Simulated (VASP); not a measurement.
# GeSe3 (P6_3/mmc) in VASP: a series of runs

Aim: see how the results for GeSe3 move with the level of theory and the settings. Levels: PBE, PBE+D3(BJ). Tasks: single point.

All numbers are computed with VASP 6.6.1; they aren't measurements. Logs are shortened: lines on timing, memory, paths and dates and some standing lists are left out, and cuts for length are marked.

## 1. The cell of the first run

It takes space group P6_3/mmc (No. 194, hexagonal). The conventional cell has a = 6.546 Å, b = 6.546 Å, c = 5.254 Å, α = 90.00°, β = 90.00°, γ = 120.00°. Ge (site symmetry -6m2) has 12 Se at 3.23 to 3.27 Å within 4.3 Å. Se (site symmetry mm2) has 4 Ge at 3.23 to 3.27 Å and 8 Se at 3.24 to 3.28 Å within 4.3 Å.

## 2. Single point, PBE

Input file INCAR:

```
ALGO     = Normal         # electronic algorithm
EDIFF    = 1E-6           # SCF threshold, eV
ENCUT    = 500            # plane-wave cutoff, eV
GGA      = PE             # functional
GGA_COMPAT= F            
ISIF     = 2              # what is computed and relaxed
ISMEAR   = 0              # smearing method
LASPH    = T              # aspherical terms in the spheres
LCHARG   = F              # write CHGCAR
LREAL    = F              # projectors in reciprocal space
LWAVE    = F              # write WAVECAR
NBANDS   = 42             # bands
NELM     = 120            # most SCF steps
PREC     = Accurate       # precision mode
SIGMA    = 0.1            # smearing width, eV
```

Input file KPOINTS:

```
k-points
0
Gamma
  3 3 4
```

Input file POSCAR:

```
GeSe3
1.0
    6.5461496926      0.0000000000      0.0000000000
   -3.2730748463      5.6691319307      0.0000000000
    0.0000000000      0.0000000000      5.2542951489
Ge Se
2 6
Direct
    0.3333333333      0.6666666667      0.2500000000
    0.6666666667      0.3333333333      0.7500000000
    0.8330000000      0.6660000000      0.2500000000
    0.1670000000      0.8330000000      0.7500000000
    0.3340000000      0.1670000000      0.2500000000
    0.1670000000      0.3340000000      0.7500000000
    0.8330000000      0.1670000000      0.2500000000
    0.6660000000      0.8330000000      0.7500000000
```

Potentials or basis: VASP PAW PBE potentials, release 64 (Ge_d, Se).

On the command line:

```
> cat potpaw_PBE.64/Ge_d/POTCAR potpaw_PBE.64/Se/POTCAR > POTCAR
> mpirun -np 1 vasp_std > vasp.out
```

OUTCAR:

```text
EDIFF = 1E-6
   ENCUT = 500
   GGA = PE
   ISIF = 2
   ISMEAR = 0
   LASPH = T
   LREAL = F
   NELM = 120
   PREC = Accurate

 ion  position               nearest neighbor table
   1  0.333  0.667  0.250-
   2  0.667  0.333  0.750-
   3  0.833  0.666  0.250-
   4  0.167  0.833  0.750-
   5  0.334  0.167  0.250-
   6  0.167  0.334  0.750-
   7  0.833  0.167  0.250-
   8  0.666  0.833  0.750-

  LATTYP: Found a hexagonal cell.
 ALAT       =     6.5461496926
 C/A-ratio  =     0.8026542923

  Lattice vectors:

 A1 = (   6.5461496926,   0.0000000000,   0.0000000000)
 A2 = (  -3.2730748463,   5.6691319307,   0.0000000000)
 A3 = (   0.0000000000,   0.0000000000,   5.2542951489)

Analysis of symmetry for initial positions (statically):
=====================================================================
 Subroutine PRICEL returns:
 Original cell was already a primitive cell.

 Routine SETGRP: Setting up the symmetry group for a
 hexagonal supercell.

 Subroutine GETGRP returns: Found 24 space group operations
 (whereof 12 operations were pure point group operations)
 out of a pool of 24 trial point group operations.

The static configuration has the point symmetry D_3d.
 The point group associated with its full space group is D_6h.

Analysis of symmetry for dynamics (positions and initial velocities):
=====================================================================
 Subroutine PRICEL returns:
 Original cell was already a primitive cell.

 Routine SETGRP: Setting up the symmetry group for a
 hexagonal supercell.

 Subroutine GETGRP returns: Found 24 space group operations
 (whereof 12 operations were pure point group operations)
 out of a pool of 24 trial point group operations.

The dynamic configuration has the point symmetry D_3d.
 The point group associated with its full space group is D_6h.

 Subroutine INISYM returns: Found 24 space group operations
 (whereof 12 operations are pure point group operations),
 and found     1 'primitive' translations

----------------------------------------------------------------------------------------

                                     Primitive cell

  volume of cell :     194.9921
[... 85 lines left out ...]
   EDIFF  = 0.1E-05   stopping-criterion for ELM
   LREAL  =      F    real-space projection
   EDIFFG = 0.1E-04   stopping-criterion for IOM
   NSW    =      0    number of steps for IOM
   IBRION =     -1    ionic relax: 0-MD 1-quasi-New 2-CG
   NFREE  =      0    steps in history (QN), initial steepest desc. (CG)
   ISIF   =      2    stress and relaxation
   ISYM   =      2    0-nonsym 1-usesym 2-fastsym
   POTIM  = 0.5000    time-step for ionic-motion
   TEBEG  =    0.0;   TEEND  =   0.0 temperature during run
   PSTRESS=    0.0 pullay stress
   NELECT =      64.0000    total number of electrons
   NUPDOWN=      -1.0000    fix difference up-down
   EMIN   =  10.00;   EMAX   =-10.00  energy-range for DOS
   EFERMI =   0.00;   METHOD = LEGACY
   ISMEAR =     0;   SIGMA  =   0.10  broadening in eV -4-tet -1-fermi 0-gaus
   EFERMI_NEDOS =   21; number of points for ismear=-14 and -15
   IALGO  =     38    algorithm
   IMIX   =      4    mixing-type and parameters
     AMIX     =   0.40;   BMIX     =  1.00
     AMIX_MAG =   1.60;   BMIX_MAG =  1.00
  volume/ion in A,a.u.               =      24.37       164.48
  Fermi-wavevector in a.u.,A,eV,Ry     =   1.129265  2.134001 17.350683  1.275239
  Thomas-Fermi vector in A             =   2.265958
   LORBIT       =      0    0 simple, 1 ext, 2 COOP (PROOUT), +10 PAW based schemes
   GGA     = PE    functional components
   LHFCALC =     F    Hartree Fock is set to
   AEXX    =    0.0000 exact exchange contribution
   IVDW    =     0    specifies the selected vdW correction
   LEPSILON=     F    determine dielectric tensor
   LRPA    =     F    only Hartree local field effects (RPA)
 non-spin polarized calculation
 Gauss-broadening in eV      SIGMA  =   0.10
  energy-cutoff  :      500.00
  volume of cell :      194.99
 maximum number of plane-waves:      4977
 NGX is ok and might be reduce to    48

 number of electron      63.9999966 magnetization

 Free energy of the ion-electron system (eV)
  ---------------------------------------------------
  ext. energy  EPLUGINS =         0.00000000
  ---------------------------------------------------
  free energy    TOTEN  =       -25.78597270 eV

  energy without entropy =      -25.72815085  energy(sigma->0) =      -25.75706178

 E-fermi :   3.7531     XC(G=0):  -9.8296

 val. band max:        3.7446334460   @ k =   0.3333  -0.0000   0.0000
 cond. band min:       3.7580486146   @ k =   0.3333  -0.0000   0.5000
 fundamental gap:      0.0134151685
 Fermi energy:         3.7530700371

 k-point     1 :       0.0000    0.0000    0.0000
  band No.  band energies     occupation
      1     -21.5140      2.00000
      2     -21.5140      2.00000
      3     -21.5140      2.00000
      4     -21.5140      2.00000
      5     -21.5029      2.00000
      6     -21.5029      2.00000
[... 394 lines left out ...]
     41       6.4099      0.00000
     42       6.4099      0.00000

------------------------ aborting loop because EDIFF is reached ----------------------------------------

  FORCE on cell =-STRESS in cart. coord.  units (eV):
  Direction    XX          YY          ZZ          XY          YZ          ZX
  --------------------------------------------------------------------------------------
  -------------------------------------------------------------------------------------
  Total       -9.4246399     -9.4246399     -8.1507951      0.0000000      0.0000000      0.0000000
  in kB      -77.4387593    -77.4387593    -66.9720505      0.0000000      0.0000000      0.0000000
  external PRESSURE =     -73.9498564 kB  Pullay stress =       0.0000000 kB

 VOLUME and BASIS-vectors are now :
 -----------------------------------------------------------------------------
  energy-cutoff  :      500.00
  volume of cell :      194.99
      direct lattice vectors                 reciprocal lattice vectors
     6.546149693  0.000000000  0.000000000     0.152761554  0.088196924  0.000000000
    -3.273074846  5.669131931  0.000000000     0.000000000  0.176393849  0.000000000
     0.000000000  0.000000000  5.254295149     0.000000000  0.000000000  0.190320485

 POSITION                                       TOTAL-FORCE (eV/Angst)
 -----------------------------------------------------------------------------------
     -0.00000      3.77942      1.31357        -0.000000     -0.000000      0.000000
      3.27307      1.88971      3.94072        -0.000000      0.000000      0.000000
      3.27307      3.77564      1.31357         0.000000     -0.521293     -0.000000
     -1.63326      4.72239      3.94072         0.451453     -0.260647      0.000000
      1.63981      0.94675      1.31357         0.451453      0.260647      0.000000
      0.00000      1.89349      3.94072        -0.000000      0.521293      0.000000
      4.90634      0.94675      1.31357        -0.451453      0.260647      0.000000
      1.63326      4.72239      3.94072        -0.451453     -0.260647     -0.000000
 -----------------------------------------------------------------------------------
    total drift:                               -0.000000      0.000000     -0.000000

  FREE ENERGIE OF THE ION-ELECTRON SYSTEM (eV)
  ---------------------------------------------------
  free  energy   TOTEN  =       -25.7859727029 eV

  energy  without entropy=      -25.7281508494  energy(sigma->0) =      -25.75706178
```

OSZICAR:

```text
N       E                     dE             d eps       ncg     rms          rms(c)
DAV:   1     0.582713008007E+03    0.58271E+03   -0.26746E+04  1004   0.233E+03
DAV:   2     0.746543829204E+02   -0.50806E+03   -0.48554E+03   804   0.685E+02
DAV:   3    -0.194192996359E+02   -0.94074E+02   -0.89112E+02   930   0.164E+02
DAV:   4    -0.258939802472E+02   -0.64747E+01   -0.62459E+01   826   0.493E+01
DAV:   5    -0.260806070324E+02   -0.18663E+00   -0.18551E+00   864   0.874E+00    0.530E+00
DAV:   6    -0.258051474839E+02    0.27546E+00   -0.31117E-01   894   0.396E+00    0.315E+00
DAV:   7    -0.257862178048E+02    0.18930E-01   -0.15839E-01   880   0.140E+00    0.104E+00
DAV:   8    -0.257856632095E+02    0.55460E-03   -0.20002E-02   914   0.104E+00    0.187E-01
DAV:   9    -0.257858501192E+02   -0.18691E-03   -0.18483E-03   812   0.270E-01    0.832E-02
DAV:  10    -0.257859770956E+02   -0.12698E-03   -0.38818E-04   794   0.102E-01    0.162E-02
DAV:  11    -0.257859728810E+02    0.42146E-05   -0.24709E-05   780   0.249E-02    0.753E-03
DAV:  12    -0.257859727029E+02    0.17804E-06   -0.86350E-06   628   0.151E-02
   1 F= -.25785973E+02 E0= -.25757062E+02  d E =-.578219E-01
```

Wall time 98 s (1 thread of Intel Xeon 8481C, shared host); peak memory 0.31 GiB.

What came out:

```
Free energy            : -25.7860 eV
Pressure               : -7.4 GPa
Largest force          : 0.521 eV/Å
Band gap on the k mesh : zero (bands 32 and 33 overlap by 1.35 eV)
```

Forces in eV/Å, atoms in the order of the input:
```
Ge   0.000  0.000  0.000
Ge   0.000  0.000  0.000
Se   0.000 -0.521  0.000
Se   0.451 -0.261  0.000
Se   0.451  0.261  0.000
Se   0.000  0.521  0.000
Se  -0.451  0.261  0.000
Se  -0.451 -0.261  0.000
```

Caveat: the k points lie up to 0.37 Å⁻¹ apart, too coarse for converged energies and pressures of a metal.

## 3. Single point, PBE+D3(BJ)

This run uses another cell than the first one, of 21.38 Å³/atom.

Input file INCAR:

```
  PREC = Accurate
  ENCUT = 500
  EDIFF = 1E-6
  ISMEAR = 0
  SIGMA = 0.1
  LREAL = False
  LASPH = True
  NELM = 120
  ALGO = Normal
  ISIF = 2
  LWAVE = False
  LCHARG = False
  GGA = PE
  IVDW = 12
  NBANDS = 42
  GGA_COMPAT = False
```

Input file KPOINTS:

```
regular mesh
0
Gamma
  6 6 8
```

Input file POSCAR:

```
GeSe3
1.0
    6.0398006772      0.0000000000      0.0000000000
   -3.0199003386      5.2306208202      0.0000000000
    0.0000000000      0.0000000000      5.4146074253
Ge Se
2 6
Direct
    0.3333333333      0.6666666667      0.2500000000
    0.6666666667      0.3333333333      0.7500000000
    0.8223925856      0.6447851711      0.2500000000
    0.1776074144      0.8223925856      0.7500000000
    0.3552148289      0.1776074144      0.2500000000
    0.1776074144      0.3552148289      0.7500000000
    0.8223925856      0.1776074144      0.2500000000
    0.6447851711      0.8223925856      0.7500000000
```

Potentials or basis: VASP PAW PBE potentials, release 64 (Ge_d, Se).

On the command line:

```
> cat potpaw_PBE.64/Ge_d/POTCAR potpaw_PBE.64/Se/POTCAR > POTCAR
> mpirun -np 1 vasp_std > vasp.out
```

It took 4.2 min on 1 thread of Intel Xeon 8481C, shared host; peak memory 0.4 GiB.

Results (log left out):

| Quantity | Value |
| --- | --- |
| Free energy | -29.7535 eV |
| Pressure | -0.9 GPa |
| Largest force | 0.074 eV/Å |
| Band gap on the k mesh | zero (bands 32 and 33 overlap by 2.16 eV) |
| Dispersion energy per atom | -0.383 eV |

Forces on the atoms (eV/Å):
```
Ge   0.000  0.000  0.000
Ge   0.000  0.000  0.000
Se   0.000  0.074  0.000
Se  -0.064  0.037  0.000
Se  -0.064 -0.037  0.000
Se   0.000 -0.074  0.000
Se   0.064 -0.037  0.000
Se   0.064  0.037  0.000
```

Stress tensor (GPa, compression positive):
```
-0.80  0.00  0.00
 0.00 -0.80  0.00
 0.00  0.00 -0.99
```

Levels at points of the mesh, in eV from the Fermi level:
| k point | band 30 | band 31 | band 32 | band 33 | band 34 | band 35 |
| --- | --- | --- | --- | --- | --- | --- |
| (0.00, 0.00, 0.00) | -0.96 | -0.16 | 0.80 | 0.80 | 1.57 | 1.58 |
| (0.50, 0.00, 0.00) | -1.44 | -0.99 | -0.26 | -0.09 | 0.70 | 0.90 |
| (0.00, 0.00, 0.50) | -0.33 | 0.59 | 0.59 | 1.45 | 1.45 | 1.45 |
| (0.50, 0.00, 0.50) | -1.78 | -0.78 | -0.78 | 0.38 | 0.38 | 0.90 |

The gap in the log of VASP goes by the Fermi energy; the results here count the filled bands.